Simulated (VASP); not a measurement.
# C25O in VASP: single point with PBE

Aim: the single point of C25O with PBE.

All numbers are computed with VASP 6.6.1; they aren't measurements. Logs are shortened: lines on timing, memory, paths and dates and some standing lists are left out, and cuts for length are marked.

### Step 1. The cell of the first run

The cell holds a slab with vacuum, 26 atoms: a = 5.051 Å, b = 5.051 Å, c = 24.368 Å, α = 90.00°, β = 90.00°, γ = 120.00°.

### Step 2. Single point, PBE

Input file INCAR:

```
  PREC = Accurate
  ENCUT = 520
  EDIFF = 1E-7
  ISMEAR = 0
  SIGMA = 0.05
  LREAL = Auto
  LASPH = True
  NELM = 100
  ALGO = Normal
  ISIF = 2
  LWAVE = False
  LCHARG = False
  LDIPOL = True
  IDIPOL = 3
  DIPOL = 0.5 0.5 0.303
  GGA = PE
  NBANDS = 72
```

Input file KPOINTS:

```
Automatic mesh
0
Gamma
  6 6 1
```

Input file POSCAR:

```
C25O
1.0
    5.0509324483      0.0000000000      0.0000000000
   -2.5254662241      4.3742358130      0.0000000000
    0.0000000000      0.0000000000     24.3675695640
C O
25 1
Direct
    0.1666666667      0.3333333333      0.1641526041
    0.1666666667      0.8333333333      0.1641526041
    0.6666666667      0.3333333333      0.1641526041
    0.6666666667      0.8333333333      0.1641526041
    0.0000000000      0.0000000000      0.1853081253
    0.0000000000      0.5000000000      0.1853081253
    0.5000000000      0.0000000000      0.1853081253
    0.5000000000      0.5000000000      0.1853081253
    0.0000000000      0.0000000000      0.2487746889
    0.0000000000      0.5000000000      0.2487746889
    0.5000000000      0.0000000000      0.2487746889
    0.5000000000      0.5000000000      0.2487746889
    0.3333333333      0.1666666667      0.2625971826
    0.3333333333      0.6666666667      0.2625971826
    0.8333333333      0.1666666667      0.2625971826
    0.8333333333      0.6666666667      0.2625971826
    0.3333333333      0.1666666667      0.4254554106
    0.3333333333      0.6666666667      0.4254554106
    0.8333333333      0.1666666667      0.4254554106
    0.8333333333      0.6666666667      0.4254554106
    0.1666666667      0.3333333333      0.4254658856
    0.1666666667      0.8333333333      0.4254658856
    0.6666666667      0.3333333333      0.4254658856
    0.6666666667      0.8333333333      0.4254658856
    0.6666666667      0.8333333333      0.4898957827
    0.7329639612      0.7670360388      0.5311222770
```

Potentials or basis: VASP PAW PBE potentials, release 64 (C, O).

Run with:

```
$ cat potpaw_PBE.64/C/POTCAR potpaw_PBE.64/O/POTCAR > POTCAR
$ mpirun -np 1 vasp_std > vasp.out
```

OUTCAR:

```text
PREC = Accurate
   ENCUT = 520
   EDIFF = 1E-7
   ISMEAR = 0
   LREAL = Auto
   LASPH = True
   NELM = 100
   ISIF = 2
   GGA = PE

 ion  position               nearest neighbor table
   1  0.167  0.333  0.164-   5 1.55   8 1.55   6 1.55
   2  0.167  0.833  0.164-   6 1.55   7 1.55   5 1.55
   3  0.667  0.333  0.164-   7 1.55   6 1.55   8 1.55
   4  0.667  0.833  0.164-   8 1.55   5 1.55   7 1.55
   5  0.000  0.000  0.185-   1 1.55   4 1.55   2 1.55   9 1.55
   6  0.000  0.500  0.185-   2 1.55   3 1.55   1 1.55  10 1.55
   7  0.500  0.000  0.185-   3 1.55   2 1.55   4 1.55  11 1.55
   8  0.500  0.500  0.185-   4 1.55   1 1.55   3 1.55  12 1.55
   9  0.000  0.000  0.249-  16 1.50  13 1.50  15 1.50   5 1.55
  10  0.000  0.500  0.249-  15 1.50  14 1.50  16 1.50   6 1.55
  11  0.500  0.000  0.249-  14 1.50  15 1.50  13 1.50   7 1.55
  12  0.500  0.500  0.249-  13 1.50  16 1.50  14 1.50   8 1.55
  13  0.333  0.167  0.263-  12 1.50   9 1.50  11 1.50
  14  0.333  0.667  0.263-  11 1.50  10 1.50  12 1.50
  15  0.833  0.167  0.263-  10 1.50  11 1.50   9 1.50
  16  0.833  0.667  0.263-   9 1.50  12 1.50  10 1.50
  17  0.333  0.167  0.425-  21 1.46  22 1.46  23 1.46
  18  0.333  0.667  0.425-  22 1.46  21 1.46  24 1.46
  19  0.833  0.167  0.425-  23 1.46  24 1.46  21 1.46
  20  0.833  0.667  0.425-  24 1.46  23 1.46  22 1.46
  21  0.167  0.333  0.425-  17 1.46  18 1.46  19 1.46
  22  0.167  0.833  0.425-  18 1.46  17 1.46  20 1.46
  23  0.667  0.333  0.425-  19 1.46  20 1.46  17 1.46
  24  0.667  0.833  0.425-  20 1.46  19 1.46  18 1.46  25 1.57
  25  0.667  0.833  0.490-  26 1.16  24 1.57
  26  0.733  0.767  0.531-  25 1.16

  LATTYP: Found a hexagonal cell.
 ALAT       =     5.0509324483
 C/A-ratio  =     4.8243705125

  Lattice vectors:

 A1 = (   5.0509324483,   0.0000000000,   0.0000000000)
 A2 = (  -2.5254662241,   4.3742358130,   0.0000000000)
 A3 = (   0.0000000000,   0.0000000000,  24.3675695640)

Analysis of symmetry for initial positions (statically):
=====================================================================
 Subroutine PRICEL returns:
 Original cell was already a primitive cell.

 Routine SETGRP: Setting up the symmetry group for a
 hexagonal supercell.

 Subroutine GETGRP returns: Found  2 space group operations
 (whereof  1 operations were pure point group operations)
 out of a pool of 24 trial point group operations.

The static configuration has the point symmetry C_1 .
 The point group associated with its full space group is C_1h.

Analysis of symmetry for dynamics (positions and initial velocities):
=====================================================================
 Subroutine PRICEL returns:
 Original cell was already a primitive cell.

 Routine SETGRP: Setting up the symmetry group for a
 hexagonal supercell.

 Subroutine GETGRP returns: Found  2 space group operations
 (whereof  1 operations were pure point group operations)
 out of a pool of 24 trial point group operations.

The dynamic configuration has the point symmetry C_1 .
 The point group associated with its full space group is C_1h.

 Subroutine INISYM returns: Found  2 space group operations
 (whereof  1 operations are pure point group operations),
 and found     1 'primitive' translations

----------------------------------------------------------------------------------------

                                     Primitive cell

  volume of cell :     538.3763

  direct lattice vectors                    reciprocal lattice vectors
     5.050932448  0.000000000  0.000000000     0.197983246  0.114305680  0.000000000
    -2.525466224  4.374235813  0.000000000     0.000000000  0.228611360  0.000000000
     0.000000000  0.000000000 24.367569564     0.000000000  0.000000000  0.041038151

  length of vectors
     5.050932448  5.050932448 24.367569564     0.228611360  0.228611360  0.041038151

  position of ions in fractional coordinates (direct lattice)
     0.166666667  0.333333333  0.164152604
     0.166666667  0.833333333  0.164152604
     0.666666667  0.333333333  0.164152604
     0.666666667  0.833333333  0.164152604
     0.000000000  0.000000000  0.185308125
     1.000000000  0.500000000  0.185308125
[... 61 lines left out ...]
     0.032997208  0.019050947  0.000000000     0.166666667 -0.000000000  0.000000000
     0.000000000  0.038101893  0.000000000     0.000000000  0.166666667  0.000000000
     0.000000000  0.000000000  0.041038151     0.000000000  0.000000000  1.000000000

  Length of vectors
     0.038101893  0.038101893  0.041038151

  Shift w.r.t. Gamma in fractional coordinates (k-lattice)
     0.000000000  0.000000000  0.000000000

 Subroutine IBZKPT returns following result:
 ===========================================

 Found     13 irreducible k-points:

 Following reciprocal coordinates:
            Coordinates               Weight
  0.000000  0.000000  0.000000      1.000000
  0.166667  0.000000  0.000000      4.000000
 -0.166667  0.166667  0.000000      2.000000
  0.333333  0.000000  0.000000      4.000000
 -0.333333  0.333333  0.000000      2.000000
  0.500000 -0.000000  0.000000      2.000000
  0.500000  0.500000  0.000000      1.000000
  0.166667  0.166667  0.000000      2.000000
 -0.166667  0.333333  0.000000      4.000000
  0.333333  0.166667  0.000000      4.000000
 -0.166667  0.500000  0.000000      4.000000
  0.500000  0.333333  0.000000      4.000000
  0.333333  0.333333  0.000000      2.000000
   k-points           NKPTS =     13   k-points in BZ     NKDIM =     13   number of bands    NBANDS=     72
   number of dos      NEDOS =    301   number of ions     NIONS =     26
   total plane-waves  NPLWV = 307200
   dimension x,y,z NGX =    40 NGY =   40 NGZ =  192
   dimension x,y,z NGXF=    80 NGYF=   80 NGZF=  384
   ions per type =              25   1
   NGX,Y,Z   is equivalent  to a cutoff of  13.17, 13.17, 13.10 a.u.
   NGXF,Y,Z  is equivalent  to a cutoff of  26.33, 26.33, 26.20 a.u.
 SYSTEM =  unknown system
   PREC   = accura    normal or accurate (medium, high low for compatibility)
   ISTART =      0    job   : 0-new  1-cont  2-samecut
   ICHARG =      2    charge: 1-file 2-atom 10-const
   ISPIN  =      1    spin polarized calculation?
   LNONCOLLINEAR =      F non collinear calculations
   LSORBIT =      F    spin-orbit coupling
   LASPH  =      T    aspherical Exc in radial PAW
   ENCUT  =  520.0 eV  38.22 Ry    6.18 a.u.   9.39  9.39 45.31*2*pi/ulx,y,z
   NELM   =    100;   NELMIN=  2; NELMDL= -5     # of ELM steps
   EDIFF  = 0.1E-06   stopping-criterion for ELM
   LREAL  =      T    real-space projection
   EDIFFG = 0.1E-05   stopping-criterion for IOM
   NSW    =      0    number of steps for IOM
   IBRION =     -1    ionic relax: 0-MD 1-quasi-New 2-CG
   NFREE  =      0    steps in history (QN), initial steepest desc. (CG)
   ISIF   =      2    stress and relaxation
   ISYM   =      2    0-nonsym 1-usesym 2-fastsym
   POTIM  = 0.5000    time-step for ionic-motion
   TEBEG  =    0.0;   TEEND  =   0.0 temperature during run
   PSTRESS=    0.0 pullay stress
   NELECT =     106.0000    total number of electrons
   NUPDOWN=      -1.0000    fix difference up-down
   EMIN   =  10.00;   EMAX   =-10.00  energy-range for DOS
   EFERMI =   0.00;   METHOD = LEGACY
   ISMEAR =     0;   SIGMA  =   0.05  broadening in eV -4-tet -1-fermi 0-gaus
   EFERMI_NEDOS =   21; number of points for ismear=-14 and -15
   IALGO  =     38    algorithm
   IMIX   =      4    mixing-type and parameters
     AMIX     =   0.40;   BMIX     =  1.00
     AMIX_MAG =   1.60;   BMIX_MAG =  1.00
  volume/ion in A,a.u.               =      20.71       139.74
  Fermi-wavevector in a.u.,A,eV,Ry     =   0.952390  1.799756 12.341118  0.907047
  Thomas-Fermi vector in A             =   2.080948
   LORBIT       =      0    0 simple, 1 ext, 2 COOP (PROOUT), +10 PAW based schemes
   GGA     = PE    functional components
   LHFCALC =     F    Hartree Fock is set to
   AEXX    =    0.0000 exact exchange contribution
   IVDW    =     0    specifies the selected vdW correction
   LEPSILON=     F    determine dielectric tensor
   LRPA    =     F    only Hartree local field effects (RPA)
 non-spin polarized calculation
 Gauss-broadening in eV      SIGMA  =   0.05
  energy-cutoff  :      520.00
  volume of cell :      538.38
 maximum number of plane-waves:     14552
 NGX is ok and might be reduce to    40

 dipolmoment           0.000000      0.000000      0.044884 electrons x Angstroem

 number of electron     106.0000002 magnetization

 dipolmoment           0.000000      0.000000     -0.143036 electrons x Angstroem

 Free energy of the ion-electron system (eV)
  ---------------------------------------------------
  ext. energy  EPLUGINS =         0.00000000
  ---------------------------------------------------
  free energy    TOTEN  =      -216.54790124 eV

  energy without entropy =     -216.54427590  energy(sigma->0) =     -216.54608857

 E-fermi :  -1.0722     XC(G=0):  -4.8323

 val. band max:       -1.1076978169   @ k =   0.3333   0.3333   0.0000
 cond. band min:      -1.0554583121   @ k =   0.5000  -0.0000   0.0000
 fundamental gap:      0.0522395048
 Fermi energy:        -1.0721928740

 k-point     1 :       0.0000    0.0000    0.0000
  band No.  band energies     occupation
      1     -25.6046      2.00000
      2     -22.0921      2.00000
      3     -21.1723      2.00000
      4     -18.2006      2.00000
      5     -17.1091      2.00000
      6     -17.0109      2.00000
[... 873 lines left out ...]
     64       5.0931      0.00000
     65       5.2402      0.00000
 [bands above 65 left out]

------------------------ aborting loop because EDIFF is reached ----------------------------------------

 vacuum level on the upper side and lower side of the slab       (xc-potential included)        -0.626         0.543

  FORCE on cell =-STRESS in cart. coord.  units (eV):
  Direction    XX          YY          ZZ          XY          YZ          ZX
  --------------------------------------------------------------------------------------
  -------------------------------------------------------------------------------------
  Total      -17.8886644    -16.0053083     24.5174324      1.6310343     -0.2382821      0.4127166
  in kB      -53.2356465    -47.6308859     72.9624824      4.8538650     -0.7091140      1.2282210
  external PRESSURE =      -9.3013500 kB  Pullay stress =       0.0000000 kB

 VOLUME and BASIS-vectors are now :
 -----------------------------------------------------------------------------
  energy-cutoff  :      520.00
  volume of cell :      538.38
      direct lattice vectors                 reciprocal lattice vectors
     5.050932448  0.000000000  0.000000000     0.197983246  0.114305680  0.000000000
    -2.525466224  4.374235813  0.000000000     0.000000000  0.228611360  0.000000000
     0.000000000  0.000000000 24.367569564     0.000000000  0.000000000  0.041038151

 POSITION                                       TOTAL-FORCE (eV/Angst)
 -----------------------------------------------------------------------------------
      0.00000      1.45808      4.00000         0.002050     -0.001183      3.571998
     -1.26273      3.64520      4.00000        -0.000384     -0.011779      3.574510
      2.52547      1.45808      4.00000         0.010008      0.006222      3.574510
      1.26273      3.64520      4.00000         0.002120     -0.001224      3.588801
      0.00000      0.00000      4.51551         0.009562      0.003988     -7.767092
     -1.26273      2.18712      4.51551        -0.009559      0.005519     -7.776883
[... 18 lines left out ...]
      1.26273      3.64520     11.93757        -0.678667      0.391829      1.253010
      1.76503      3.35520     12.94216         0.587541     -0.339217      1.671122
 -----------------------------------------------------------------------------------
    total drift:                               -0.001061      0.000612      0.044733

  FREE ENERGIE OF THE ION-ELECTRON SYSTEM (eV)
  ---------------------------------------------------
  free  energy   TOTEN  =      -216.5479012391 eV

  energy  without entropy=     -216.5442758954  energy(sigma->0) =     -216.54608857

 vacuum level on the upper side and lower side of the slab         3.660         4.839
```

Run time: 31 min. Hardware: 1 thread of Intel Xeon Platinum 8488C (Sapphire Rapids), shared host; peak memory 0.78 GiB.

What came out:

```
Free energy            : -216.5479 eV
Largest force          : 7.777 eV/Å
Band gap on the k mesh : zero (bands 53 and 54 overlap by 0.05 eV)
```

Forces on the atoms (eV/Å):
```
C    0.002 -0.001  3.572
C    0.000 -0.012  3.575
C    0.010  0.006  3.575
C    0.002 -0.001  3.589
C    0.010  0.004 -7.767
C   -0.010  0.006 -7.777
C    0.001 -0.001 -7.754
C    0.001 -0.010 -7.767
C    0.011  0.002  4.135
C   -0.010  0.006  4.166
C   -0.003  0.002  4.121
C    0.004 -0.011  4.135
C   -0.009  0.005  0.044
C   -0.014 -0.005  0.073
C   -0.003  0.015  0.073
C    0.009 -0.005  0.048
C   -0.033  0.019  0.144
C   -3.028 -1.613 -1.422
C   -0.117  3.429 -1.422
C    1.659 -0.958 -1.855
C    0.000  0.000 -0.315
C    0.489 -0.151 -0.087
C    0.375 -0.347 -0.087
C    0.746 -0.431  2.081
C   -0.679  0.392  1.253
O    0.588 -0.339  1.671
```

Levels at points of the mesh, in eV from the Fermi level:
```
           k point  band 50  band 51  band 52  band 53  band 54  band 55  band 56  band 57
(0.00, 0.00, 0.00)    -1.38    -0.92    -0.92    -0.55     0.10     0.26     0.88     0.88
(0.50, 0.00, 0.00)    -1.28    -0.12    -0.05     0.02     0.10     0.13     0.65     1.30
(0.50, 0.50, 0.00)    -1.28    -0.38    -0.05    -0.04     0.10     0.10     1.13     1.30
```

The gap in the log of VASP goes by the Fermi energy; the results here count the filled bands.